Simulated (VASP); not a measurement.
A run of VASP 6.6.1:

INCAR

```
PREC = Accurate
ENCUT = 520
EDIFF = 1E-7
ISMEAR = -1
SIGMA = 0.02
LREAL = False
LASPH = True
NELM = 100
ALGO = Normal
ISIF = 2
LWAVE = False
LCHARG = False
GGA = PE
NBANDS = 15
```

File KPOINTS:

```
Automatic mesh
0
Gamma
  6 6 6
```

The input POSCAR:

```
KI
1.0
    0.0000000000      3.9658942500      3.9052160680
    3.9658942500      0.0000000000      3.9052160680
    3.9658942500      3.9658942500      0.0000000000
K I
1 1
Direct
    0.0000000000      0.0000000000      0.0000000000
    0.2500000000      0.2500000000      0.2500000000
```

Potentials or basis: VASP PAW PBE potentials, release 64 (K_sv, I).

Launch:

```bash
$ cat potpaw_PBE.64/K_sv/POTCAR potpaw_PBE.64/I/POTCAR > POTCAR
$ mpirun -np 1 vasp_std > vasp.out
```

Hardware: 1 thread of Intel(R) Xeon(R) Platinum 8259CL CPU @ 2.50GHz (Skylake/Cascade Lake), with other jobs on the host.

**Question.** Estimate the wall time of this run.

**Answer.** Wall time 58 s on 1 thread of Intel(R) Xeon(R) Platinum 8259CL CPU @ 2.50GHz (Skylake/Cascade Lake), on a shared host, peak memory 0.28 GiB. Counts: scf iterations 15, k points 30.
